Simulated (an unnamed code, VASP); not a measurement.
**One calculation of InP, two programs**

Contents of INCAR:

```
PREC     = Accurate       # precision mode
ENCUT    = 500            # plane-wave cutoff, eV
EDIFF    = 1E-6           # SCF threshold, eV
ISMEAR   = 0              # smearing method
SIGMA    = 0.1            # smearing width, eV
LREAL    = False          # projectors in reciprocal space
LASPH    = True           # aspherical terms in the spheres
NELM     = 120            # most SCF steps
ALGO     = Normal         # electronic algorithm
ISIF     = 2              # what is computed and relaxed
LWAVE    = False          # write WAVECAR
LCHARG   = False          # write CHGCAR
GGA      = PE             # functional
NBANDS   = 26             # bands
GGA_COMPAT= False
```

KPOINTS

```
Automatic mesh
0
Gamma
  4 4 4
```

File POSCAR:

```
InP
1.0
    4.1340644896      0.0000000000      0.0000000000
    0.0000000000      5.8464501267      0.0000000000
    0.0000000000      0.0000000000      4.2796555735
In P
2 2
Direct
    0.0000000000      0.0000000000      0.0000000000
    0.5000000000      0.5000000000      0.4999929000
    0.5000000000      0.2500000000      0.0000000000
    1.0000000000      0.7500000000      0.4999929000
```

Input for the unnamed code:

```yaml
crystal:
  lattice:
    - [4.1340644896, 0.0, 0.0]
    - [0.0, 5.8464501267, 0.0]
    - [0.0, 0.0, 4.2796555735]
  atoms:
    - { symbol: In, position: [0.0, 0.0, 0.0] }
    - { symbol: P, position: [0.5, 0.25, 0.0] }
    - { symbol: In, position: [0.5, 0.5, 0.4999929] }
    - { symbol: P, position: [1.0, 0.75, 0.4999929] }
basis:
  ecutwfc: 420
kpoints:
  mp_grid: { grid: [4, 4, 4] }
hamiltonian:
  xc: pbe
  pseudopotentials: { kind: paw, paw: { folder: soft_1 } }
scf:
  occupations: { method: gaussian, width: 0.1 }
output:
  forces: true
  stress: true
  eigenvalues: true
```

Alike in both runs: task single point; functional PBE; k mesh 4 × 4 × 4; occupations gaussian, width 0.1 eV; no spin polarisation.

|  | VASP | unnamed code |
| --- | --- | --- |
| version | VASP 6.6.1 | unnamed code |
| potentials or method | VASP PAW PBE potentials, release 64 (In_d, P), cutoff 500 eV | scalar-relativistic, plane waves, PAW |
| valence electrons in the cell | 36 | 36 |

VASP gave:

```
gap on the k mesh at the Fermi level (eV) : 0.52
least direct gap on the mesh (eV)         : 0.52
pressure (GPa)                            : 1.5
rms of the force components (eV/Å)        : 0.152
```

Problem. What did the unnamed code give for the same quantities?

Solution. gap on the k mesh at the Fermi level (eV): 0.52; least direct gap on the mesh (eV): 0.52; pressure (GPa): 1.6; rms of the force components (eV/Å): 0.154.

The unnamed code's warnings: structure snapped to symmetry.

Run times:

|  | unnamed code | VASP |
| --- | --- | --- |
| wall time | 1 s | not given |
| run on | 4 threads | 1 core |
| processor | Intel Xeon 6975P-C (Granite Rapids) | AMD EPYC 7R13 |
| launch command | `dft run input.yaml --threads 4 --pin off --max-ram 10240MiB --backend cpu --events-out ev --progress --plain --runs-dir out` | `mpirun -np 1 vasp_std > vasp.out` |

Each run was timed once on a shared host, so it is rough. A time includes anything else that the run computed. The unnamed code was a development build. These times show the scale of the cost.
